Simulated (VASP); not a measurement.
GaSb, 4 atoms in the cell. The cell holds a slab with vacuum, 4 atoms: a = 4.349 Å, b = 4.349 Å, c = 18.910 Å, α = 90.00°, β = 90.00°, γ = 120.00°.  This cell differs from its parent crystal: layers slid over each other.

* Program: VASP 6.6.1
* Task: single point
* Functional: PBE
* Dispersion: D3(BJ)
* Potentials or basis: VASP PAW PBE potentials, release 64 (Ga_d, Sb)
* Cutoff: 400 eV
* k mesh: 6 × 6 × 1
* Occupations: gaussian, width 0.05 eV
* Spin: no spin polarisation
* Dipole correction: yes
* Further INCAR settings: ALGO = Normal; EDIFF = 1e-06; NBANDS = 26; NELMDL = -8

Potentials or basis: VASP PAW PBE potentials, release 64 (Ga_d, Sb).

Command:

```sh
$ cat potpaw_PBE.64/Ga_d/POTCAR potpaw_PBE.64/Sb/POTCAR > POTCAR
$ mpirun -np 1 vasp_std > vasp.out
```

Hardware: 1 thread of Intel Xeon 8481C, with other jobs on the host.

Question: Estimate the wall time of this run.

Answer: Wall time 2.1 min on 1 thread of Intel Xeon 8481C (shared host), peak memory 0.32 GiB. Counts: scf iterations 24, k points 13.
